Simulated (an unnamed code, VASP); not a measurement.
## MgI2: VASP beside the unnamed code

```
CELL_PARAMETERS angstrom
4.05328 0.00000 0.00000
-2.02664 3.60025 0.00000
0.00000 0.00000 6.87333
ATOMIC_POSITIONS crystal
Mg 0.00000 0.00000 0.00000
I 0.33309 0.66619 0.24484
I 0.66691 0.33381 0.75516
```

Change from the starting cell: uniaxial_x strain -2.5%.

Alike in both runs: task single point; functional PBE; k mesh 12 × 12 × 4; occupations fermi-dirac, width 0.02 eV; no spin polarisation.

```csv
,VASP,unnamed code
version,VASP 6.6.1,unnamed code
potentials or method,"VASP PAW PBE potentials, release 64 (Mg, I)","plane waves, PAW"
plane-wave cutoff (eV),520,420
valence electrons in the cell,16,44
```

The unnamed code gave:

| Item | Value |
| --- | --- |
| gap on the k mesh at the Fermi level (eV) | 3.48 |
| pressure (GPa) | 1.8 |
| traceless stress, the component that is largest in VASP (GPa) | 0.61 |
| rms of the force components (eV/Å) | 0.008 |

Problem. Which values does VASP return?

Solution. gap on the k mesh at the Fermi level (eV): 3.46; pressure (GPa): 1.7; traceless stress, the component that is largest in VASP (GPa): 0.60; rms of the force components (eV/Å): 0.004.

Atom by atom the forces differ by 0.005 eV/Å (rms over components). The functional is the same, so the differences come from potentials, cutoffs and numerics. VASP's potentials hold 16 valence electrons a cell and the unnamed code's 44, so a difference there can come from the potentials and not from the codes.

Spin-orbit coupling is off throughout.

Time and hardware:

- unnamed code: 12 s of wall time on 4 threads of an Intel Xeon at 2.5 GHz (Skylake/Cascade Lake), started by `dft run input.yaml --threads 4 --pin off --max-ram 4608MiB --backend cpu --events-out ev --progress --plain --runs-dir out`.

Each time is that of a single run on a shared host, so it is rough. A run may also have computed things that aren't shown. The unnamed code was a development build.
